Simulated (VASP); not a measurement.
# Co (P6_3/mmc) in VASP: notebook

Runs on Co. Level: PBE. Tasks: single point.

Everything below comes from runs of VASP 6.6.1. Logs are shortened: lines on timing, memory, paths and dates and some standing lists are left out, and cuts for length are marked.

### 1 The cell of the first run

Symmetry: P6_3/mmc, No. 194, hexagonal system. Conventional cell: a = 2.527 Å, b = 2.527 Å, c = 4.119 Å, α = 90.00°, β = 90.00°, γ = 120.00°. Within 3.3 Å of Co (site symmetry -6m2) lie 12 Co at 2.52 to 2.53 Å.

### 2 Single point, PBE, collinear spin, ferromagnetic start

INCAR reads:

```
PREC = Accurate ; ENCUT = 600
EDIFF = 1E-6 ; ISMEAR = -1
SIGMA = 0.1 ; LREAL = F
LASPH = T ; NELM = 200
ALGO = Normal ; ISIF = 2
LWAVE = F ; LCHARG = T
ISPIN = 2 ; MAGMOM = 3 3
LORBIT = 11 ; LMAXMIX = 4
GGA = PE ; LELF = T
LVHAR = T ; NBANDS = 20
GGA_COMPAT = F
```

KPOINTS reads:

```
regular mesh
0
Gamma
  11 11 6
```

POSCAR reads:

```
Co
1.0
    2.5270016500      0.0000000000      0.0000000000
   -1.2635008200      2.1884476200      0.0000000000
    0.0000000000      0.0000000000      4.1190000000
Co
2
Direct
    0.3333333300      0.6666666700      0.2500000000
    0.6666666700      0.3333333300      0.7500000000
```

Potentials or basis: VASP PAW PBE potentials, release 64 (Co).

Run with:

```console
$ cat potpaw_PBE.64/Co/POTCAR > POTCAR
$ mpirun -np 1 vasp_std > vasp.out
```

OUTCAR:

```text
PREC = Accurate
   ENCUT = 600
   EDIFF = 1E-6
   ISMEAR = -1
   LREAL = F
   LASPH = T
   NELM = 200
   ISIF = 2
   ISPIN = 2
   LORBIT = 11
   GGA = PE

 ion  position               nearest neighbor table
   1  0.333  0.667  0.250-   2 2.52   2 2.52   2 2.52   2 2.52   2 2.52   2 2.52
   2  0.667  0.333  0.750-   1 2.52   1 2.52   1 2.52   1 2.52   1 2.52   1 2.52

  LATTYP: Found a hexagonal cell.
 ALAT       =     2.5270016500
 C/A-ratio  =     1.6299949784

  Lattice vectors:

 A1 = (   2.5270016500,   0.0000000000,   0.0000000000)
 A2 = (  -1.2635008200,   2.1884476200,   0.0000000000)
 A3 = (   0.0000000000,   0.0000000000,   4.1190000000)

Analysis of symmetry for initial positions (statically):
=====================================================================
 Subroutine PRICEL returns:
 Original cell was already a primitive cell.

 Routine SETGRP: Setting up the symmetry group for a
 hexagonal supercell.

 Subroutine GETGRP returns: Found 24 space group operations
 (whereof 12 operations were pure point group operations)
 out of a pool of 24 trial point group operations.

The static configuration has the point symmetry D_3d.
 The point group associated with its full space group is D_6h.

Analysis of symmetry for dynamics (positions and initial velocities):
=====================================================================
 Subroutine PRICEL returns:
 Original cell was already a primitive cell.

 Routine SETGRP: Setting up the symmetry group for a
 hexagonal supercell.

 Subroutine GETGRP returns: Found 24 space group operations
 (whereof 12 operations were pure point group operations)
 out of a pool of 24 trial point group operations.

The dynamic configuration has the point symmetry D_3d.
 The point group associated with its full space group is D_6h.

Analysis of structural, dynamic, and magnetic symmetry:
=====================================================================
 Subroutine PRICEL returns:
 Original cell was already a primitive cell.

 Routine SETGRP: Setting up the symmetry group for a
 hexagonal supercell.

 Subroutine GETGRP returns: Found 24 space group operations
 (whereof 12 operations were pure point group operations)
 out of a pool of 24 trial point group operations.

The overall configuration has the point symmetry D_3d.
 The point group associated with its full space group is D_6h.

 Subroutine INISYM returns: Found 24 space group operations
 (whereof 12 operations are pure point group operations),
 and found     1 'primitive' translations

----------------------------------------------------------------------------------------

                                     Primitive cell

  volume of cell :      22.7789

  direct lattice vectors                    reciprocal lattice vectors
     2.527001650  0.000000000  0.000000000     0.395725899  0.228472454  0.000000000
    -1.263500820  2.188447620  0.000000000     0.000000000  0.456944910  0.000000000
     0.000000000  0.000000000  4.119000000     0.000000000  0.000000000  0.242777373

  length of vectors
     2.527001650  2.527001644  4.119000000     0.456944909  0.456944910  0.242777373

  position of ions in fractional coordinates (direct lattice)
     0.333333330  0.666666670  0.250000000
     0.666666670  0.333333330  0.750000000

  ion indices of the primitive-cell ions
   primitive index   ion index
                 1           1
                 2           2

----------------------------------------------------------------------------------------

 KPOINTS: regular mesh

Automatic generation of k-mesh.
 Grid dimensions read from file:
 generate k-points for:   11   11    6

 Generating k-lattice:

  Cartesian coordinates                     Fractional coordinates (reciprocal lattice)
     0.035975082  0.020770223  0.000000000     0.090909091  0.000000000  0.000000000
     0.000000000  0.041540446  0.000000000     0.000000000  0.090909091  0.000000000
     0.000000000  0.000000000  0.040462896     0.000000000  0.000000000  0.166666667

  Length of vectors
     0.041540446  0.041540446  0.040462896

  Shift w.r.t. Gamma in fractional coordinates (k-lattice)
     0.000000000  0.000000000  0.000000000

 Subroutine IBZKPT returns following result:
 ===========================================

 Found     64 irreducible k-points:

 Following reciprocal coordinates:
            Coordinates               Weight
  0.000000  0.000000  0.000000      1.000000
  0.090909  0.000000  0.000000      6.000000
  0.181818  0.000000  0.000000      6.000000
  0.272727 -0.000000  0.000000      6.000000
  0.363636  0.000000  0.000000      6.000000
  0.454545  0.000000  0.000000      6.000000
[... 16 lines left out ...]
  0.090909  0.090909  0.166667     12.000000
  0.181818  0.090909  0.166667     24.000000
 [... further k-points ...]
   k-points           NKPTS =     64   k-points in BZ     NKDIM =     64   number of bands    NBANDS=     20
   number of dos      NEDOS =    301   number of ions     NIONS =      2
   total plane-waves  NPLWV =  14400
   dimension x,y,z NGX =    20 NGY =   20 NGZ =   36
   dimension x,y,z NGXF=    40 NGYF=   40 NGZF=   72
   ions per type =               2
   NGX,Y,Z   is equivalent  to a cutoff of  13.16, 13.16, 14.53 a.u.
   NGXF,Y,Z  is equivalent  to a cutoff of  26.32, 26.32, 29.06 a.u.
 SYSTEM =  unknown system
   PREC   = accura    normal or accurate (medium, high low for compatibility)
   ISTART =      0    job   : 0-new  1-cont  2-samecut
   ICHARG =      2    charge: 1-file 2-atom 10-const
   ISPIN  =      2    spin polarized calculation?
   LNONCOLLINEAR =      F non collinear calculations
   LSORBIT =      F    spin-orbit coupling
   LASPH  =      T    aspherical Exc in radial PAW
   ENCUT  =  600.0 eV  44.10 Ry    6.64 a.u.   5.05  5.05  8.23*2*pi/ulx,y,z
   NELM   =    200;   NELMIN=  2; NELMDL= -5     # of ELM steps
   EDIFF  = 0.1E-05   stopping-criterion for ELM
   LREAL  =      F    real-space projection
   EDIFFG = 0.1E-04   stopping-criterion for IOM
   NSW    =      0    number of steps for IOM
   IBRION =     -1    ionic relax: 0-MD 1-quasi-New 2-CG
   NFREE  =      0    steps in history (QN), initial steepest desc. (CG)
   ISIF   =      2    stress and relaxation
   ISYM   =      2    0-nonsym 1-usesym 2-fastsym
   POTIM  = 0.5000    time-step for ionic-motion
   TEBEG  =    0.0;   TEEND  =   0.0 temperature during run
   PSTRESS=    0.0 pullay stress
   NELECT =      18.0000    total number of electrons
   NUPDOWN=      -1.0000    fix difference up-down
   EMIN   =  10.00;   EMAX   =-10.00  energy-range for DOS
   EFERMI =   0.00;   METHOD = LEGACY
   ISMEAR =    -1;   SIGMA  =   0.10  broadening in eV -4-tet -1-fermi 0-gaus
   EFERMI_NEDOS =   21; number of points for ismear=-14 and -15
   IALGO  =     38    algorithm
   IMIX   =      4    mixing-type and parameters
     AMIX     =   0.40;   BMIX     =  1.00
     AMIX_MAG =   1.60;   BMIX_MAG =  1.00
  volume/ion in A,a.u.               =      11.39        76.86
  Fermi-wavevector in a.u.,A,eV,Ry     =   1.513519  2.860136 31.167401  2.290739
  Thomas-Fermi vector in A             =   2.623299
   LORBIT       =     11    0 simple, 1 ext, 2 COOP (PROOUT), +10 PAW based schemes
   GGA     = PE    functional components
   LHFCALC =     F    Hartree Fock is set to
   AEXX    =    0.0000 exact exchange contribution
   IVDW    =     0    specifies the selected vdW correction
   LEPSILON=     F    determine dielectric tensor
   LRPA    =     F    only Hartree local field effects (RPA)
 spin polarized calculation
  energy-cutoff  :      600.00
  volume of cell :       22.78
 maximum number of plane-waves:       772
   NGX = 11   NGY = 11   NGZ = 17

 number of electron      18.0000000 magnetization       3.1974364

 Free energy of the ion-electron system (eV)
  ---------------------------------------------------
  ext. energy  EPLUGINS =         0.00000000
  ---------------------------------------------------
  free energy    TOTEN  =       -14.06420766 eV

  energy without entropy =      -13.99958877  energy(sigma->0) =      -14.03189821

 E-fermi :   9.6060     XC(G=0): -13.1200

 val. band max:        9.5955950417   @ k =   0.1818   0.0000   0.1667
 cond. band min:       9.6317369220   @ k =   0.1818   0.0000   0.3333
 fundamental gap:      0.0361418803
 Fermi energy:         9.6059713041

 spin component 1

 k-point     1 :       0.0000    0.0000    0.0000
  band No.  band energies     occupation
      1       0.9683      1.00000
      2       4.6865      1.00000
      3       7.0259      1.00000
      4       7.0849      1.00000
      5       7.0849      1.00000
      6       7.3638      1.00000
[... 12 lines left out ...]
     19      34.8069      0.00000
     20      34.8069      0.00000
[... 507 lines left out ...]
 k-point    24 :       0.1818    0.0909    0.1667
  band No.  band energies     occupation
      1       3.0202      1.00000
      2       5.5531      1.00000
      3       6.1420      1.00000
      4       6.4195      1.00000
      5       6.9687      1.00000
      6       7.2358      1.00000
[... 12 lines left out ...]
     19      33.9993      0.00000
     20      35.3796      0.00000

 [... further k-points ...]

 spin component 2

 k-point     1 :       0.0000    0.0000    0.0000
  band No.  band energies     occupation
      1       0.9388      1.00000
      2       5.6056      1.00000
      3       8.6383      0.99994
      4       8.7100      0.99987
      5       8.7100      0.99987
      6       9.0393      0.99655
[... 12 lines left out ...]
     19      35.0668      0.00000
     20      35.0668      0.00000
[... 507 lines left out ...]
 k-point    24 :       0.1818    0.0909    0.1667
  band No.  band energies     occupation
      1       3.0358      1.00000
      2       6.4980      1.00000
      3       7.2882      1.00000
      4       7.8381      1.00000
      5       8.5588      0.99997
      6       8.8059      0.99966
[... 12 lines left out ...]
     19      34.2362      0.00000
     20      35.5036      0.00000

 [... further k-points ...]

------------------------ aborting loop because EDIFF is reached ----------------------------------------

  FORCE on cell =-STRESS in cart. coord.  units (eV):
  Direction    XX          YY          ZZ          XY          YZ          ZX
  --------------------------------------------------------------------------------------
  -------------------------------------------------------------------------------------
  Total       -1.3806142     -1.3806142     -1.5418486     -0.0000000     -0.0000000      0.0000000
  in kB      -97.1067528    -97.1067524   -108.4473273     -0.0000002     -0.0000000      0.0000000
  external PRESSURE =    -100.8869442 kB  Pullay stress =       0.0000000 kB

 VOLUME and BASIS-vectors are now :
 -----------------------------------------------------------------------------
  energy-cutoff  :      600.00
  volume of cell :       22.78
      direct lattice vectors                 reciprocal lattice vectors
     2.527001650  0.000000000  0.000000000     0.395725899  0.228472454  0.000000000
    -1.263500820  2.188447620  0.000000000     0.000000000  0.456944910  0.000000000
     0.000000000  0.000000000  4.119000000     0.000000000  0.000000000  0.242777373

 POSITION                                       TOTAL-FORCE (eV/Angst)
 -----------------------------------------------------------------------------------
     -0.00000      1.45897      1.02975         0.000000      0.000000      0.000000
      1.26350      0.72948      3.08925        -0.000000     -0.000000      0.000000
 -----------------------------------------------------------------------------------
    total drift:                               -0.000000      0.000000     -0.000000

  FREE ENERGIE OF THE ION-ELECTRON SYSTEM (eV)
  ---------------------------------------------------
  free  energy   TOTEN  =       -14.0642076560 eV

  energy  without entropy=      -13.9995887662  energy(sigma->0) =      -14.03189821

 total charge

# of ion       s       p       d       tot
------------------------------------------
    1        0.468   0.479   7.237   8.183
    2        0.468   0.479   7.237   8.183
--------------------------------------------------
tot          0.935   0.957  14.473  16.366

 magnetization (x)

# of ion       s       p       d       tot
------------------------------------------
    1       -0.016  -0.056   1.701   1.630
    2       -0.016  -0.056   1.701   1.630
--------------------------------------------------
tot         -0.031  -0.111   3.403   3.261
```

Run time: 2 min. Hardware: 1 thread of Intel Xeon 8481C, shared host; peak memory 0.18 GiB.

What came out:

```yaml
Free_energy: -14.0642 eV
Pressure: -10.1 GPa
Net_moment: 3.20 μB per cell
Site_moments: Co +1.63 μB
Valence_electrons_inside_the_program's_atomic_spheres: Co 8.18
```

Stress tensor (GPa, compression positive):
```
 -9.71   0.00   0.00
  0.00  -9.71   0.00
  0.00   0.00 -10.84
```

Levels at points of the mesh, in eV from the Fermi level:
Spin up:
| k point | band 7 | band 8 | band 9 | band 10 | band 11 | band 12 | band 13 | band 14 | band 15 | band 16 |
| --- | --- | --- | --- | --- | --- | --- | --- | --- | --- | --- |
| (0.00, 0.00, 0.00) | -2.24 | -1.90 | -1.90 | -0.91 | -0.91 | -0.14 | 5.82 | 21.65 | 23.81 | 23.81 |
| (0.00, 0.00, 0.50) | -2.58 | -2.58 | -1.20 | -1.20 | -1.20 | -1.20 | 14.26 | 14.26 | 22.34 | 22.34 |
Spin down:
| k point | band 3 | band 4 | band 5 | band 6 | band 7 | band 8 | band 9 | band 10 | band 11 | band 12 |
| --- | --- | --- | --- | --- | --- | --- | --- | --- | --- | --- |
| (0.00, 0.00, 0.00) | -0.97 | -0.90 | -0.90 | -0.57 | -0.57 | -0.23 | -0.13 | -0.13 | 0.98 | 0.98 |
| (0.00, 0.00, 0.50) | -1.47 | -1.47 | -0.95 | -0.95 | -0.95 | -0.95 | 0.66 | 0.66 | 0.66 | 0.66 |

Caveat: the cell stands under tension.

### 3 Single point, PBE, collinear spin, ferromagnetic start

INCAR reads:

```
SYSTEM = Co
  PREC = Accurate
  ENCUT = 600
  EDIFF = 1E-6
  ISMEAR = -1
  SIGMA = 0.1
  LREAL = .FALSE.
  LASPH = .TRUE.
  NELM = 200
  ALGO = Normal
  ISIF = 2
  LWAVE = .FALSE.
  LCHARG = .FALSE.
  ISPIN = 2
  MAGMOM = 3 3
  LORBIT = 11
  LMAXMIX = 4
  GGA = PE
  NBANDS = 20
  GGA_COMPAT = .FALSE.
```

KPOINTS reads:

```
regular mesh
0
G
  11 11 6
  0 0 0
```

POSCAR is that of step 2.

Potentials or basis: VASP PAW PBE potentials, release 64 (Co).

Run with:

```console
$ cat potpaw_PBE.64/Co/POTCAR > POTCAR
$ mpirun -np 1 vasp_std > vasp.out
```

Wall time 1.8 min (1 thread of Intel Xeon 8481C, shared host); peak memory 0.18 GiB.

The run converged. Its results:

```yaml
Free_energy: -14.0642 eV
Pressure: -10.1 GPa
Net_moment: 3.20 μB per cell
Site_moments: Co +1.63 μB
Valence_electrons_inside_the_program's_atomic_spheres: Co 8.18
```

Stress tensor (GPa, compression positive):
```
 -9.71   0.00   0.00
  0.00  -9.71   0.00
  0.00   0.00 -10.84
```

Levels at points of the mesh, in eV from the Fermi level:
Spin up:
```tsv
k point	band 9	band 10	band 11	band 12	band 13	band 14
(0.00, 0.00, 0.00)	-1.90	-0.91	-0.91	-0.14	5.82	21.65
(0.00, 0.00, 0.50)	-1.20	-1.20	-1.20	-1.20	14.26	14.26
```
Spin down:
```tsv
k point	band 5	band 6	band 7	band 8	band 9	band 10
(0.00, 0.00, 0.00)	-0.90	-0.57	-0.57	-0.23	-0.13	-0.13
(0.00, 0.00, 0.50)	-0.95	-0.95	-0.95	-0.95	0.66	0.66
```

Caveat: the cell stands under tension.

### 4 Single point, PBE, collinear spin, ferromagnetic start

INCAR reads:

```
ALGO = Normal
EDIFF = 1E-6
ENCUT = 600
GGA = PE
GGA_COMPAT = False
ISIF = 2
ISMEAR = -1
ISPIN = 2
LASPH = True
LCHARG = False
LMAXMIX = 4
LORBIT = 11
LREAL = False
LWAVE = False
MAGMOM = 3 3
NBANDS = 20
NELM = 200
PREC = Accurate
SIGMA = 0.001
```

KPOINTS reads:

```
k-points
0
Gamma
  11 11 6
```

POSCAR is that of step 3.

Potentials or basis: VASP PAW PBE potentials, release 64 (Co).

Run with:

```console
$ cat potpaw_PBE.64/Co/POTCAR > POTCAR
$ mpirun -np 1 vasp_std > vasp.out
```

OUTCAR:

```text
EDIFF = 1E-6
   ENCUT = 600
   GGA = PE
   ISIF = 2
   ISMEAR = -1
   ISPIN = 2
   LASPH = True
   LORBIT = 11
   LREAL = False
   NELM = 200
   PREC = Accurate

 ion  position               nearest neighbor table
   1  0.333  0.667  0.250-   2 2.52   2 2.52   2 2.52   2 2.52   2 2.52   2 2.52
   2  0.667  0.333  0.750-   1 2.52   1 2.52   1 2.52   1 2.52   1 2.52   1 2.52

  LATTYP: Found a hexagonal cell.
 ALAT       =     2.5270016500
 C/A-ratio  =     1.6299949784

  Lattice vectors:

 A1 = (   2.5270016500,   0.0000000000,   0.0000000000)
 A2 = (  -1.2635008200,   2.1884476200,   0.0000000000)
 A3 = (   0.0000000000,   0.0000000000,   4.1190000000)

Analysis of symmetry for initial positions (statically):
=====================================================================
 Subroutine PRICEL returns:
 Original cell was already a primitive cell.

 Routine SETGRP: Setting up the symmetry group for a
 hexagonal supercell.

[... 751 lines left out ...]
      3       8.6379      1.00000
      4       8.7021      1.00000
      5       8.7021      1.00000
      6       9.0313      1.00000
[... 541 lines left out ...]
     19      34.2266      0.00000
     20      35.4950      0.00000

 [... further k-points ...]

------------------------ aborting loop because EDIFF is reached ----------------------------------------

  FORCE on cell =-STRESS in cart. coord.  units (eV):
  Direction    XX          YY          ZZ          XY          YZ          ZX
  --------------------------------------------------------------------------------------
  -------------------------------------------------------------------------------------
  Total       -1.4394527     -1.4394527     -1.7735523     -0.0000000     -0.0000000      0.0000000
  in kB     -101.2452140   -101.2452136   -124.7444112     -0.0000002     -0.0000000      0.0000000
  external PRESSURE =    -109.0782796 kB  Pullay stress =       0.0000000 kB

 VOLUME and BASIS-vectors are now :
 -----------------------------------------------------------------------------
  energy-cutoff  :      600.00
  volume of cell :       22.78
      direct lattice vectors                 reciprocal lattice vectors
     2.527001650  0.000000000  0.000000000     0.395725899  0.228472454  0.000000000
    -1.263500820  2.188447620  0.000000000     0.000000000  0.456944910  0.000000000
     0.000000000  0.000000000  4.119000000     0.000000000  0.000000000  0.242777373

 POSITION                                       TOTAL-FORCE (eV/Angst)
 -----------------------------------------------------------------------------------
     -0.00000      1.45897      1.02975        -0.000000      0.000000      0.000000
      1.26350      0.72948      3.08925         0.000000     -0.000000      0.000000
 -----------------------------------------------------------------------------------
    total drift:                               -0.000000      0.000000     -0.000000

  FREE ENERGIE OF THE ION-ELECTRON SYSTEM (eV)
  ---------------------------------------------------
  free  energy   TOTEN  =       -14.0329989420 eV

  energy  without entropy=      -14.0329898934  energy(sigma->0) =      -14.03299442

 total charge

# of ion       s       p       d       tot
------------------------------------------
    1        0.466   0.477   7.241   8.184
    2        0.466   0.477   7.241   8.184
--------------------------------------------------
tot          0.932   0.954  14.482  16.368

 magnetization (x)

# of ion       s       p       d       tot
------------------------------------------
    1       -0.017  -0.058   1.672   1.596
    2       -0.017  -0.058   1.672   1.596
--------------------------------------------------
tot         -0.035  -0.117   3.344   3.192
```

stdout:

```text
POSCAR found type information on POSCAR Co
 POSCAR found :  1 types and       2 ions
 scaLAPACK will be used
 LDA part: xc-table for (Slater+PW92), standard interpolation
 POSCAR, INCAR and KPOINTS ok, starting setup
 FFT: planning ... GRIDC
 FFT: planning ... GRID_SOFT
 FFT: planning ... GRID
 WAVECAR not read
 entering main loop
```

It took 2.1 min on 1 thread of Intel Xeon 8481C, shared host; peak memory 0.18 GiB.

Results:

```yaml
Free_energy: -14.0330 eV
Pressure: -10.9 GPa
Net_moment: 3.13 μB per cell
Site_moments: Co +1.60 μB
Valence_electrons_inside_the_program's_atomic_spheres: Co 8.18
```

Levels at points of the mesh, in eV from the Fermi level:
Spin up:
| k point | band 9 | band 10 | band 11 | band 12 | band 13 | band 14 |
| --- | --- | --- | --- | --- | --- | --- |
| (0.00, 0.00, 0.00) | -1.85 | -0.85 | -0.85 | -0.10 | 5.85 | 21.69 |
| (0.00, 0.00, 0.50) | -1.14 | -1.14 | -1.14 | -1.14 | 14.30 | 14.30 |
Spin down:
| k point | band 5 | band 6 | band 7 | band 8 | band 9 | band 10 |
| --- | --- | --- | --- | --- | --- | --- |
| (0.00, 0.00, 0.00) | -0.88 | -0.55 | -0.55 | -0.21 | -0.12 | -0.12 |
| (0.00, 0.00, 0.50) | -0.93 | -0.93 | -0.93 | -0.93 | 0.67 | 0.67 |

Caveat: the cell stands under tension.
